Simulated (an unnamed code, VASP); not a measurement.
# One calculation of Ti2GaS3, two programs

INCAR

```
SYSTEM = Ti2GaS3
PREC     = Accurate       ! precision mode
ENCUT    = 520            ! plane-wave cutoff, eV
EDIFF    = 1E-6           ! SCF threshold, eV
ISMEAR   = 0              ! smearing method
SIGMA    = 0.2            ! smearing width, eV
LREAL    = .FALSE.        ! projectors in reciprocal space
LASPH    = .TRUE.         ! aspherical terms in the spheres
NELM     = 80             ! most SCF steps
ALGO     = Normal         ! electronic algorithm
ISIF     = 2              ! what is computed and relaxed
LWAVE    = .FALSE.        ! write WAVECAR
LCHARG   = .TRUE.         ! write CHGCAR
GGA      = PE             ! functional
LELF     = .TRUE.         ! ELF
LVHAR    = .TRUE.       
NBANDS   = 67             ! bands
```

KPOINTS

```
Automatic mesh
0
G
  6 6 1
  0 0 0
```

Contents of POSCAR:

```
Ti2GaS3
1.0
    3.3497623537      0.0000000000      0.0000000000
   -1.6748811769      2.9009792950      0.0000000000
    0.0000000000      0.0000000000     21.2496743455
Ti Ga S
4 2 6
Direct
    0.6666666667      0.3333333333      0.3250023402
    0.6666666667      0.3333333333      0.8250023402
    0.6666666667      0.3333333333      0.1749976598
    0.6666666667      0.3333333333      0.6749976598
    0.0000000000      1.0000000000      0.0000000000
    0.0000000000      1.0000000000      0.5000000000
    0.0000000000      0.0000000000      0.2500000000
    0.0000000000      0.0000000000      0.7500000000
    0.3333333333      0.6666666667      0.1050505054
    0.3333333333      0.6666666667      0.6050505054
    0.3333333333      0.6666666667      0.3949494946
    0.3333333333      0.6666666667      0.8949494946
```

Input for the unnamed code:

```yaml
crystal:
  lattice:
    - [3.3497623537, 0.0, 0.0]
    - [-1.6748811769, 2.900979295, 0.0]
    - [0.0, 0.0, 21.2496743455]
  atoms:
    - { symbol: Ti, position: [0.6666666667, 0.3333333333, 0.3250023402] }
    - { symbol: Ti, position: [0.6666666667, 0.3333333333, 0.8250023402] }
    - { symbol: Ti, position: [0.6666666667, 0.3333333333, 0.1749976598] }
    - { symbol: Ti, position: [0.6666666667, 0.3333333333, 0.6749976598] }
    - { symbol: Ga, position: [0.0, 1.0, 0.0] }
    - { symbol: Ga, position: [0.0, 1.0, 0.5] }
    - { symbol: S, position: [0.0, 0.0, 0.25] }
    - { symbol: S, position: [0.0, 0.0, 0.75] }
    - { symbol: S, position: [0.3333333333, 0.6666666667, 0.1050505054] }
    - { symbol: S, position: [0.3333333333, 0.6666666667, 0.6050505054] }
    - { symbol: S, position: [0.3333333333, 0.6666666667, 0.3949494946] }
    - { symbol: S, position: [0.3333333333, 0.6666666667, 0.8949494946] }
basis:
  ecutwfc: 420
kpoints:
  mp_grid: { grid: [6, 6, 1] }
hamiltonian:
  xc: pbe
scf:
  occupations: { method: gaussian, width: 0.2 }
  lower_state_search: "off"
output:
  forces: true
  stress: true
  eigenvalues: true
```

Alike in both runs: task single point; functional PBE; k mesh 6 × 6 × 1; occupations gaussian, width 0.2 eV; no spin polarisation.

|  | VASP | unnamed code |
| --- | --- | --- |
| version | VASP 6.6.1 | unnamed code |
| potentials or method | VASP PAW PBE potentials, release 64 (Ti_sv, Ga_d, S) | scalar-relativistic, plane waves, PAW |
| plane-wave cutoff (eV) | 520 | 420 |
| valence electrons in the cell | 110 | 110 |

```csv
,VASP,unnamed code,unnamed code less VASP
gap on the k mesh at the Fermi level (eV),none,none,-
pressure (GPa),0.1,0.1,-0.01
"traceless stress, the component that is largest in VASP (GPa)",-0.57,-0.61,-0.040
rms of the force components (eV/Å),0.009,0.010,+0.0009
```

Atom by atom the forces differ by 0.001 eV/Å (rms over components). A gap of «none» marks a metal or a gap that the smearing closes.

The k mesh is coarse, so the values compare programs but aren't converged.

Run times:

- unnamed code: 8.4 s of wall time on 1 thread of an Intel Xeon at 2.7 GHz, started by `dft run input.yaml --threads 1 --pin off --max-ram 2560MiB --backend cpu --events-out ev --progress --plain --runs-dir out`.

Each time is that of a single run on a host shared with other jobs, which can slow it. A run may also have computed things that aren't shown. The unnamed code was a development build. These times show the scale of the cost.
